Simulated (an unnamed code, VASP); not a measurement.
**ZnAu in VASP and in the unnamed code**

```
CELL_PARAMETERS angstrom
3.12880 0.00000 0.00000
0.00000 3.12880 0.00000
0.00000 0.00000 3.12880
ATOMIC_POSITIONS crystal
Zn 0.50000 0.50000 0.50000
Au 0.00000 0.00000 0.00000
```

Alike in both runs: functional PBEsol; k mesh 12 × 12 × 12; occupations fermi-dirac, width 0.1 eV; no spin polarisation.

The unnamed code relaxed the structure, and its values are those at the end. VASP's run is a single point on that final structure, the one shown.

```csv
,VASP,unnamed code
version,VASP 6.6.1,unnamed code
potentials or method,"VASP PAW PBE potentials, release 64 (Zn, Au)","PAW with the unnamed code's default frozen-core files, scalar-relativistic"
plane-wave cutoff (eV),500,420
valence electrons in the cell,23,31
```

The unnamed code gave:

| Item | Value |
| --- | --- |
| pressure (GPa) | 0.0 |

Question: Which values does VASP return?

Answer: Pressure (GPa): 0.1.

VASP's potentials were made for PBE, not for PBEsol. VASP's potentials hold 23 valence electrons a cell and the unnamed code's 31, so a difference there can come from the potentials and not from the codes.

Neither program's run includes spin-orbit coupling.

Time and hardware:

|  | VASP | unnamed code |
| --- | --- | --- |
| wall time | not given | 6.1 s |
| run on | 1 core | 1 thread |
| processor | Intel Xeon 8259CL | Intel Xeon 6975P-C (Granite Rapids) |
| launch command | `mpirun -np 1 vasp_std > vasp.out` | `dft run input.yaml --threads 1 --pin off --max-ram 3072MiB --backend cpu --events-out ev --progress --plain --runs-dir out` |

Each time is that of a single run on a shared host, so it is rough. The unnamed code's time covers its whole relaxation, of 5 steps. The unnamed code was a development build. These times show the scale of the cost.
